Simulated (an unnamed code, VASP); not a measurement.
**Two plane-wave programs on NaLaMnMoO6**

Contents of INCAR:

```
SYSTEM = NaLaMnMoO6
PREC     = Accurate       ! precision mode
ENCUT    = 520            ! plane-wave cutoff, eV
EDIFF    = 1E-7           ! SCF threshold, eV
ISMEAR   = -1             ! smearing method
SIGMA    = 0.05           ! smearing width, eV
LREAL    = .False.        ! projectors in reciprocal space
LASPH    = .True.         ! aspherical terms in the spheres
NELM     = 150            ! most SCF steps
ALGO     = Normal         ! electronic algorithm
ISIF     = 2              ! what is computed and relaxed
LWAVE    = .False.        ! write WAVECAR
LCHARG   = .False.        ! write CHGCAR
ISPIN    = 2              ! spin polarisation
MAGMOM   = 0 0 4 1 0 0 0 0 0 0 ! initial moments
LORBIT   = 11             ! projections on sites
LMAXMIX  = 6              ! l up to which the mixer works
GGA      = PS             ! functional
NBANDS   = 56             ! bands
```

Contents of KPOINTS:

```
Automatic mesh
0
Gamma
  6 6 6
  0 0 0
```

Contents of POSCAR:

```
NaLaMnMoO6
1.0
    0.0000000000      3.8625900000      3.8625900000
    3.8625900000      0.0000000000      3.8625900000
    3.8625900000      3.8625900000      0.0000000000
Na La Mn Mo O
1 1 1 1 6
Direct
    0.2500000000      0.2500000000      0.2500000000
    0.7500000000      0.7500000000      0.7500000000
    0.5000000000      0.5000000000      0.5000000000
    0.0000000000      0.0000000000      0.0000000000
    0.7466200000      0.2533800000      0.2533800000
    0.2533800000      0.2533800000      0.7466200000
    0.2533800000      0.7466200000      0.2533800000
    0.7466200000      0.2533800000      0.7466200000
    0.7466200000      0.7466200000      0.2533800000
    0.2533800000      0.7466200000      0.7466200000
```

The input input.yaml:

```yaml
crystal:
  lattice:
    - [0.0, 3.86259, 3.86259]
    - [3.86259, 0.0, 3.86259]
    - [3.86259, 3.86259, 0.0]
  atoms:
    - { symbol: Na, position: [0.25, 0.25, 0.25] }
    - { symbol: La, position: [0.75, 0.75, 0.75] }
    - { symbol: Mn, position: [0.5, 0.5, 0.5], spin: 4.0 }
    - { symbol: Mo, position: [0.0, 0.0, 0.0], spin: 1.0 }
    - { symbol: O, position: [0.74662, 0.25338, 0.25338] }
    - { symbol: O, position: [0.25338, 0.25338, 0.74662] }
    - { symbol: O, position: [0.25338, 0.74662, 0.25338] }
    - { symbol: O, position: [0.74662, 0.25338, 0.74662] }
    - { symbol: O, position: [0.74662, 0.74662, 0.25338] }
    - { symbol: O, position: [0.25338, 0.74662, 0.74662] }
hamiltonian:
  xc: pbesol
  pseudopotentials: { kind: paw }
magnetization:
  spin_polarized: true
kpoints:
  mp_grid: { grid: [6, 6, 6] }
  band_path:
    path:
      - [[0.0, 0.0, 0.0], [0.5, 0.0, 0.5], [0.5, 0.25, 0.75], [0.375, 0.375, 0.75], [0.0, 0.0, 0.0], [0.5, 0.5, 0.5], [0.625, 0.25, 0.625], [0.5, 0.25, 0.75], [0.5, 0.5, 0.5], [0.375, 0.375, 0.75]]
      - [[0.625, 0.25, 0.625], [0.5, 0.0, 0.5]]
    npoints: 10
scf:
  occupations: { method: fermi_dirac, width: 0.05 }
  n_extra_bands: 25
output:
  forces: true
  stress: true
  eigenvalues: true
  fatbands: false
```

Alike in both runs: functional PBEsol; k mesh 6 × 6 × 6; occupations fermi-dirac, width 0.05 eV; collinear spin.

|  | VASP | unnamed code |
| --- | --- | --- |
| version | VASP 6.6.1 | unnamed code |
| potentials or method | VASP PAW PBE potentials, release 64 (Na_pv, La, Mn_pv, Mo_sv, O) | unnamed-code PAW |
| plane-wave cutoff (eV) | 520 | 420 |
| valence electrons in the cell | 81 | 85 |
| task | single point | band structure |

|  | VASP | unnamed code | unnamed code less VASP |
| --- | --- | --- | --- |
| gap on the k mesh at the Fermi level (eV) | none | none | - |
| pressure (GPa) | -6.6 | -6.8 | -0.26 |
| rms of the force components (eV/Å) | 0.033 | 0.014 | -0.0186 |
| net moment per atom (μB) | 0.12 | 0.12 | 0.000 |
| size of the moment on the site where the two differ most (μB) | 0.71 | 0.45 | -0.261 |

VASP's potentials were made for PBE, not for PBEsol. Site moments also hang on the region over which each program counts them. Atom by atom the forces differ by 0.019 eV/Å (rms over components). A gap of «none» marks a metal or a gap that the smearing closes. With one functional, cell and mesh, what is left measures potentials, basis and numerics. VASP's potentials hold 81 valence electrons a cell and the unnamed code's 85, so a difference there can come from the potentials and not from the codes.

Spin-orbit coupling is off throughout.

Run times:

|  | VASP | unnamed code |
| --- | --- | --- |
| wall time | not given | 17 s |
| run on | 1 core | 8 threads |
| processor | Intel Xeon Platinum 8488C (Sapphire Rapids) | Arm Neoverse V2 |
| launch command | `mpirun -np 1 vasp_std > vasp.out` | `dft run input.yaml --threads 8 --pin off --max-ram 20480MiB --backend cpu --events-out ev --progress --plain --runs-dir out` |

Each time is that of a single run on a shared host, so it is rough. A run may also have computed things that aren't shown. The unnamed code was a development build. These times show the scale of the cost.
